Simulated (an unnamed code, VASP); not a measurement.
MgHgO2: VASP beside the unnamed code

INCAR

```
PREC = Accurate
ENCUT = 520
EDIFF = 1E-6
ISMEAR = -1
SIGMA = 0.02
LREAL = F
LASPH = T
NELM = 100
ALGO = Normal
ISIF = 2
LWAVE = F
LCHARG = F
GGA = PE
NBANDS = 21
```

File KPOINTS:

```
Automatic mesh
0
Gamma
  6 6 4
```

File POSCAR:

```
MgHgO2
1.0
    3.5147743611      0.0000000000      0.0000000000
    0.0000000000      3.5147743611      0.0000000000
    0.0000000000      0.0000000000      5.1525972119
Mg O Hg
1 2 1
Direct
    0.0000000000      0.0000000000      0.0000000000
    0.0000000000      0.5000000000      0.2015469214
    0.5000000000      0.0000000000      0.7984530786
    0.5000000000      0.5000000000      0.5000000000
```

Input for the unnamed code:

```yaml
crystal:
  lattice:
    - [3.5147743611, 0.0, 0.0]
    - [0.0, 3.5147743611, 0.0]
    - [0.0, 0.0, 5.1525972119]
  atoms:
    - { symbol: Mg, position: [0.0, 0.0, 0.0] }
    - { symbol: O, position: [0.0, 0.5, 0.2015469214] }
    - { symbol: Hg, position: [0.5, 0.5, 0.5] }
    - { symbol: O, position: [0.5, 0.0, 0.7984530786] }
kpoints:
  mp_grid: { grid: [6, 6, 4] }
hamiltonian:
  xc: pbe
scf:
  occupations: { method: fermi_dirac, width: 0.02 }
  n_extra_bands: 5
output:
  forces: true
  stress: true
  eigenvalues: true
```

Alike in both runs: task single point; functional PBE; k mesh 6 × 6 × 4; occupations fermi-dirac, width 0.02 eV; no spin polarisation.

|  | VASP | unnamed code |
| --- | --- | --- |
| version | VASP 6.6.1 | unnamed code |
| potentials or method | VASP PAW PBE potentials, release 64 (Mg, O, Hg) | plane waves, PAW |
| plane-wave cutoff (eV) | 520 | 420 |
| valence electrons in the cell | 26 | 42 |

|  | VASP | unnamed code | unnamed code less VASP |
| --- | --- | --- | --- |
| pressure (GPa) | -4.7 | -4.9 | -0.20 |
| rms of the force components (eV/Å) | 0.012 | 0.022 | +0.0102 |

VASP's potentials hold 26 valence electrons a cell and the unnamed code's 42, so a difference there can come from the potentials and not from the codes.

Spin-orbit coupling is off throughout.

How long it took:

- unnamed code: 2.1 s of wall time on 2 threads of an Arm Neoverse V1, started by `dft run input.yaml --threads 2 --pin off --max-ram 2764MiB --backend cpu --events-out ev --progress --plain --runs-dir out`.

Each time is that of a single run on a shared host, so it is rough. A run may also have computed things that aren't shown. The unnamed code was a development build. These times show the scale of the cost.
